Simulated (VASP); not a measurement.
**Rb: relaxation of cell and atoms with PBEsol**

The system is Rb.

```
Rb
1.0
     4.59000    0.00000    0.00000
     0.00000    4.59000    0.00000
     0.00000    0.00000    4.59000
Rb
1
Direct
  0.00000 0.00000 0.00000
```

This isn't the form of Rb at room conditions, which is bcc.

- Program: VASP 6.6.1
- Task: relaxation of cell and atoms
- Functional: PBEsol
- Potentials or basis: VASP PAW PBE potentials, release 64 (Rb_sv)
- Cutoff: 500 eV
- k mesh: 5 × 5 × 5
- Occupations: methfessel-paxton, width 0.1 eV
- Spin: no spin polarisation
- Dipole correction: no
- Further INCAR settings: ALGO = Normal; EDIFF = 1e-07; IBRION = 2; EDIFFG = -0.01; NSW = 80; ISIF = 3

```json
{
  "Relaxed volume": "94.08 Å³/atom",
  "Relaxed cell": "a = 4.548 Å, b = 4.548 Å, c = 4.548 Å, α = 90.00°, β = 90.00°, γ = 90.00°",
  "Space group after relaxing (to 0.1 Å)": "Pm-3m (No. 221)",
  "Energy gained by relaxing": "0.5 meV/atom",
  "Ionic steps": "5",
  "Pressure after relaxing": "0.0 GPa",
  "Band gap on the k mesh": "zero (an odd number of electrons rules out a gap without spin polarisation)"
}
```

Step by step:
| step | energy change (eV) | largest force (eV/Å) | pressure (GPa) | volume (Å³) |
| --- | --- | --- | --- | --- |
| 1 | 0.0000 | 0.0000 | -0.06 | 96.70 |
| 2 | -0.0002 | 0.0000 | -0.05 | 96.19 |
| 3 | -0.0004 | 0.0000 | -0.03 | 95.23 |
| 4 | -0.0005 | 0.0000 | 0.02 | 93.33 |
| 5 | -0.0005 | 0.0000 | 0.00 | 94.08 |

Final structure:
```
Rb
1.0
     4.54809    0.00000    0.00000
     0.00000    4.54809    0.00000
     0.00000    0.00000    4.54809
Rb
1
Direct
  0.00000 0.00000 0.00000
```

Levels at points of the mesh, in eV from the Fermi level:
```
           k point  band 1  band 2  band 3  band 4  band 5  band 6  band 7  band 8
(0.00, 0.00, 0.00)  -28.99  -13.03  -13.03  -13.03   -1.91    2.35    2.35    5.88
```

Run time: 32 s on 1 thread of Intel Xeon 8481C (shared host), peak memory 0.2 GiB.

Caveat: the PAW data sets were made with another functional, which shifts forces and pressure a little.
